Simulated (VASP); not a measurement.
Sb: single point with LDA

Sb:

```xyz
1
Lattice="-1.8543 1.8543 1.8543 1.8543 -1.8543 1.8543 1.8543 1.8543 -1.8543" Properties=species:S:1:pos:R:3 pbc="T T T"
Sb    0.0000    0.0000    0.0000
```

This isn't the form of Sb at room conditions, which is rhombohedral.

```json
{
 "Program": "VASP 6.6.1",
 "Task": "single point",
 "Functional": "LDA",
 "Potentials or basis": "VASP PAW LDA potentials, release 64 (Sb)",
 "Cutoff": "500 eV",
 "k mesh": "16 × 16 × 16",
 "Occupations": "fermi-dirac, width 0.1 eV",
 "Spin": "no spin polarisation",
 "Dipole correction": "no",
 "Further INCAR settings": "ALGO = Normal; EDIFF = 1e-06; NBANDS = 8"
}
```

```
Pressure               : 0.1 GPa
Band gap on the k mesh : zero (an odd number of electrons rules out a gap without spin polarisation)
```

Levels at points of the mesh, in eV from the Fermi level:
```
           k point  band 1  band 2  band 3  band 4  band 5  band 6
(0.00, 0.00, 0.00)  -13.25    5.86    5.86    5.86   10.53   10.53
(0.50, 0.00, 0.00)   -8.92   -5.87    1.81    3.91    6.64    7.00
(0.50, 0.50, 0.50)   -5.40   -2.08   -2.08   -2.08    2.96    2.96
```

It took 9.9 s on 1 thread of Intel Xeon 8481C (shared host), peak memory 0.14 GiB.

Caveat: spin-orbit coupling is left out, which moves the levels of the heavy elements; an odd number of electrons without spin polarisation forces a metal; a magnetic or distorted state may lie lower.
